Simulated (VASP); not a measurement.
Write the native input for VASP 6.6.1 that does the following.

| Quantity | Value |
| --- | --- |
| Task | single point |
| Functional | LDA |
| Potentials or basis | VASP PAW LDA potentials, release 64 (O, V_sv, La) |
| Cutoff | 520 eV |
| k mesh | 7 × 7 × 7 |
| Occupations | fermi-dirac, width 0.0619 eV |
| Spin | no spin polarisation |
| Dipole correction | no |
| k mesh for the DOS | 11 × 11 × 11 |
| Occupations for the DOS | tetrahedron |
| Further INCAR settings | ALGO = Normal; EDIFF = 1e-06 |

La2VO4:

```
CELL_PARAMETERS angstrom
-2.67596 2.69790 0.00000
2.67596 0.00000 6.56894
2.67596 2.69790 0.00000
ATOMIC_POSITIONS crystal
O 0.00000 0.00000 0.50000
O 0.50000 0.00000 0.00000
O 0.18200 0.36400 0.81800
O 0.81800 0.63600 0.18200
V 0.00000 0.00000 0.00000
La 0.36200 0.72400 0.63800
La 0.63800 0.27600 0.36200
```

The input as run:

POSCAR

```
La2VO4
1.0
   -2.6759573200      2.6979039800      0.0000000000
    2.6759573200      0.0000000000      6.5689396200
    2.6759573200      2.6979039800      0.0000000000
O V La
4 1 2
Direct
    0.0000000000      0.0000000000      0.5000000000
    0.5000000000      0.0000000000      0.0000000000
    0.1820000000      0.3640000000      0.8180000000
    0.8180000000      0.6360000000      0.1820000000
    0.0000000000      0.0000000000      0.0000000000
    0.3620000000      0.7240000000      0.6380000000
    0.6380000000      0.2760000000      0.3620000000
```

INCAR.step1

```
SYSTEM = La2VO4
  ALGO = Normal
  EDIFF = 1E-6
  ENCUT = 520
  ISIF = 2
  ISMEAR = -1
  LASPH = .True.
  LCHARG = .True.
  LMAXMIX = 6
  LREAL = .False.
  LWAVE = .False.
  NBANDS = 38
  NELM = 100
  PREC = Accurate
  SIGMA = 0.0619
```

KPOINTS.step1

```
k-points
0
Gamma
  7 7 7
  0 0 0
```

INCAR.step2

```
SYSTEM = La2VO4
  ALGO = Normal
  EDIFF = 1E-6
  ENCUT = 520
  ICHARG = 11
  ISIF = 2
  ISMEAR = -5
  LASPH = .True.
  LCHARG = .False.
  LMAXMIX = 6
  LORBIT = 10
  LREAL = .False.
  LWAVE = .False.
  NEDOS = 2001
  NELM = 100
  PREC = Accurate
  SIGMA = 0.0619
```

KPOINTS.step2

```
k-points
0
Gamma
  11 11 11
  0 0 0
```

Potentials or basis: VASP PAW LDA potentials, release 64 (O, V_sv, La).

Run with:

```sh
$ cat potpaw_LDA.64/O/POTCAR potpaw_LDA.64/V_sv/POTCAR potpaw_LDA.64/La/POTCAR > POTCAR
$ cp INCAR.step1 INCAR
$ cp KPOINTS.step1 KPOINTS
$ mpirun -np 1 vasp_std > vasp.out
$ cp INCAR.step2 INCAR
$ cp KPOINTS.step2 KPOINTS
$ mpirun -np 1 vasp_std > vasp.out
```

Results of the run:

| Property | Result |
| --- | --- |
| Valence electrons inside the program's atomic spheres | O 5.04, 4.91 (each value once); V 11.78; La 8.58 |

Caveat: an odd number of electrons without spin polarisation forces a metal; a magnetic or distorted state may lie lower; the run has no spin polarisation.

Run time: 8 min on 1 thread of Intel(R) Xeon(R) 6975P-C (Granite Rapids) (shared host), peak memory 0.72 GiB.
